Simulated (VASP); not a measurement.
# AlP3 (Pm-3m) in VASP: further runs, part 2 of 2

VASP 6.6.1.

## (4) Single point, PBE

This run uses another cell than the first one, of 25.16 Å³/atom.

Input file INCAR:

```
SYSTEM = AlP3
PREC = Accurate ; ENCUT = 500
EDIFF = 1E-6 ; ISMEAR = 0
SIGMA = 0.1 ; LREAL = .FALSE.
LASPH = .TRUE. ; NELM = 120
ALGO = Normal ; ISIF = 2
LWAVE = .FALSE. ; LCHARG = .TRUE.
GGA = PE ; LELF = .TRUE.
LVHAR = .TRUE. ; NBANDS = 17
GGA_COMPAT = .FALSE.
```

Input file KPOINTS:

```
regular mesh
0
G
  4 4 4
  0 0 0
```

Input file POSCAR:

```
AlP3
1.0
    4.6513799467      0.0000000000      0.0000000000
    0.0000000000      4.6513799467      0.0000000000
    0.0000000000      0.0000000000      4.6513799467
Al P
1 3
Direct
    0.0000000000      0.0000000000      0.0000000000
    0.5000000000      0.0000000000      0.0000000000
    0.0000000000      0.5000000000      0.0000000000
    0.0000000000      0.0000000000      0.5000000000
```

Potentials or basis: VASP PAW PBE potentials, release 64 (Al, P).

Run with:

```bash
cat potpaw_PBE.64/Al/POTCAR potpaw_PBE.64/P/POTCAR > POTCAR
mpirun -np 1 vasp_std > vasp.out
```

OUTCAR:

```text
SYSTEM = AlP3
   PREC = Accurate
   ENCUT = 500
   EDIFF = 1E-6
   ISMEAR = 0
   LREAL = .FALSE.
   LASPH = .TRUE.
   NELM = 120
   ISIF = 2
   GGA = PE

 ion  position               nearest neighbor table
   1  0.000  0.000  0.000-   2 2.33   3 2.33   4 2.33   4 2.33   3 2.33   2 2.33
   2  0.500  0.000  0.000-   1 2.33   1 2.33
   3  0.000  0.500  0.000-   1 2.33   1 2.33
   4  0.000  0.000  0.500-   1 2.33   1 2.33

  LATTYP: Found a simple cubic cell.
 ALAT       =     4.6513799467

  Lattice vectors:

 A1 = (   4.6513799467,   0.0000000000,   0.0000000000)
 A2 = (   0.0000000000,   4.6513799467,   0.0000000000)
 A3 = (   0.0000000000,   0.0000000000,   4.6513799467)

Analysis of symmetry for initial positions (statically):
=====================================================================
 Subroutine PRICEL returns:
 Original cell was already a primitive cell.

 Routine SETGRP: Setting up the symmetry group for a
 simple cubic supercell.

 Subroutine GETGRP returns: Found 48 space group operations
 (whereof 48 operations were pure point group operations)
 out of a pool of 48 trial point group operations.

[... 153 lines left out ...]

 val. band max:        2.9036095187   @ k =   0.2500   0.2500   0.0000
 cond. band min:       2.9939393292   @ k =   0.2500   0.2500   0.0000
 fundamental gap:      0.0903298105
 Fermi energy:         2.9191989650

 k-point     1 :       0.0000    0.0000    0.0000
  band No.  band energies     occupation
      1      -9.4236      2.00000
      2      -5.5419      2.00000
      3      -5.5419      2.00000
      4      -1.6778      2.00000
      5      -1.6778      2.00000
      6      -1.6778      2.00000
[... 177 lines left out ...]
      4      -5.0824      2.00000
      5      -0.1704      2.00000
      6      -0.1704      2.00000
[... 9 lines left out ...]
     16       7.9795      0.00000
     17      12.5237      0.00000

------------------------ aborting loop because EDIFF is reached ----------------------------------------

  FORCE on cell =-STRESS in cart. coord.  units (eV):
  Direction    XX          YY          ZZ          XY          YZ          ZX
  --------------------------------------------------------------------------------------
  -------------------------------------------------------------------------------------
  Total        0.1272983      0.1272983      0.1272983     -0.0000000      0.0000000     -0.0000000
  in kB        2.0266926      2.0266926      2.0266926     -0.0000000      0.0000000     -0.0000000
  external PRESSURE =       2.0266926 kB  Pullay stress =       0.0000000 kB

 VOLUME and BASIS-vectors are now :
 -----------------------------------------------------------------------------
  energy-cutoff  :      500.00
  volume of cell :      100.63
      direct lattice vectors                 reciprocal lattice vectors
     4.651379947  0.000000000  0.000000000     0.214989962  0.000000000  0.000000000
     0.000000000  4.651379947  0.000000000     0.000000000  0.214989962  0.000000000
     0.000000000  0.000000000  4.651379947     0.000000000  0.000000000  0.214989962

 POSITION                                       TOTAL-FORCE (eV/Angst)
 -----------------------------------------------------------------------------------
      0.00000      0.00000      0.00000         0.000000      0.000000      0.000000
      2.32569      0.00000      0.00000         0.000000      0.000000      0.000000
      0.00000      2.32569      0.00000         0.000000      0.000000      0.000000
      0.00000      0.00000      2.32569         0.000000      0.000000      0.000000
 -----------------------------------------------------------------------------------
    total drift:                               -0.000000     -0.000000     -0.000000

  FREE ENERGIE OF THE ION-ELECTRON SYSTEM (eV)
  ---------------------------------------------------
  free  energy   TOTEN  =       -15.9116596776 eV

  energy  without entropy=      -15.8777988030  energy(sigma->0) =      -15.89472924
```

stdout:

```text
POSCAR found type information on POSCAR AlP
 POSCAR found :  2 types and       4 ions
 scaLAPACK will be used
 LDA part: xc-table for (Slater+PW92), standard interpolation
 POSCAR, INCAR and KPOINTS ok, starting setup
 FFT: planning ... GRIDC
 FFT: planning ... GRID_SOFT
 FFT: planning ... GRID
 WAVECAR not read
 entering main loop
```

Run time: 9.9 s. Hardware: 1 thread of Intel Xeon 8481C, shared host; peak memory 0.2 GiB.

Results:

```yaml
Free_energy: -15.9117 eV
Pressure: 0.2 GPa
Band_gap_on_the_k_mesh: zero (bands 9 and 10 overlap by 1.06 eV)
```

Levels at points of the mesh, in eV from the Fermi level:
| k point | band 7 | band 8 | band 9 | band 10 | band 11 | band 12 |
| --- | --- | --- | --- | --- | --- | --- |
| (0.00, 0.00, 0.00) | 0.41 | 0.52 | 0.52 | 0.52 | 1.16 | 1.16 |
| (0.50, 0.00, 0.00) | -0.97 | -0.97 | -0.96 | -0.28 | 0.95 | 0.95 |
| (0.50, 0.50, 0.00) | -0.85 | -0.85 | -0.54 | -0.54 | 0.10 | 2.47 |
| (0.50, 0.50, 0.50) | -3.09 | 0.18 | 0.18 | 2.50 | 2.50 | 2.50 |

## (5) Single point, PBE

This run uses another cell than the first one, of 25.27 Å³/atom.

Input file INCAR:

```
SYSTEM = AlP3
PREC = Accurate
ENCUT = 500
EDIFF = 1E-6
ISMEAR = 0
SIGMA = 0.1
LREAL = .FALSE.
LASPH = .TRUE.
NELM = 120
ALGO = Normal
ISIF = 2
LWAVE = .FALSE.
LCHARG = .FALSE.
GGA = PE
NBANDS = 17
GGA_COMPAT = .FALSE.
```

Input file KPOINTS:

```
Automatic mesh
0
G
  10 10 10
  0 0 0
```

Input file POSCAR:

```
AlP3
1.0
    4.6580014784      0.0000000000      0.0000000000
    0.0000000000      4.6580014784      0.0000000000
    0.0000000000      0.0000000000      4.6580014784
Al P
1 3
Direct
    0.0000000000      0.0000000000      0.0000000000
    0.5000000000      0.0000000000      0.0000000000
    0.0000000000      0.5000000000      0.0000000000
    0.0000000000      0.0000000000      0.5000000000
```

Run with:

```bash
cat potpaw_PBE.64/Al/POTCAR potpaw_PBE.64/P/POTCAR > POTCAR
mpirun -np 1 vasp_std > vasp.out
```

Wall time 65 s (1 thread of Intel Xeon 8481C, shared host); peak memory 0.24 GiB.

It converged, with:

```
Free energy            : -16.0197 eV
Pressure               : 0.0 GPa
Band gap on the k mesh : zero (bands 9 and 10 overlap by 1.07 eV)
```

Levels at points of the mesh, in eV from the Fermi level:
```
           k point  band 5  band 6  band 7  band 8  band 9  band 10  band 11  band 12  band 13  band 14
(0.00, 0.00, 0.00)   -4.63   -4.63    0.35    0.41    0.41     0.41     1.07     1.07     1.07     4.88
(0.50, 0.00, 0.00)   -4.19   -3.22   -1.07   -1.07   -1.07    -0.39     0.85     0.85     4.00     5.04
(0.50, 0.50, 0.00)   -3.68   -3.35   -0.94   -0.94   -0.65    -0.65     0.07     2.34     5.26     5.26
(0.50, 0.50, 0.50)   -3.18   -3.18   -3.18    0.15    0.15     2.38     2.38     2.38     3.85     5.00
```

## (6) Overview

| task | cell | k mesh | gap on the mesh (eV) | pressure (GPa) |
| --- | --- | --- | --- | --- |
| single point | a = 4.385 Å, 4 atoms | 4 × 4 × 4 | none | 12.5 |
| relaxation of cell and atoms | relaxed from a = 4.385 Å, 4 atoms | 4 × 4 × 4 | none | 0.2 |
| single point | a = 4.651 Å, 4 atoms | 4 × 4 × 4 | none | 0.2 |
| single point | a = 4.658 Å, 4 atoms | 10 × 10 × 10 | none | 0.0 |

Alike in all rows: level PBE; potentials or basis VASP PAW PBE potentials, release 64 (Al, P); no spin polarisation; cutoff (eV) 500; smearing gaussian 0.1 eV.

Caveats: the cell stands under pressure (at least some runs); the volume moved by over 15 % at a fixed basis, so the end points are rough (at least some runs).

Total energies depend on the potentials used, so only differences within one code and one set of settings carry meaning.

The gap in the log of VASP goes by the Fermi energy; the results here count the filled bands.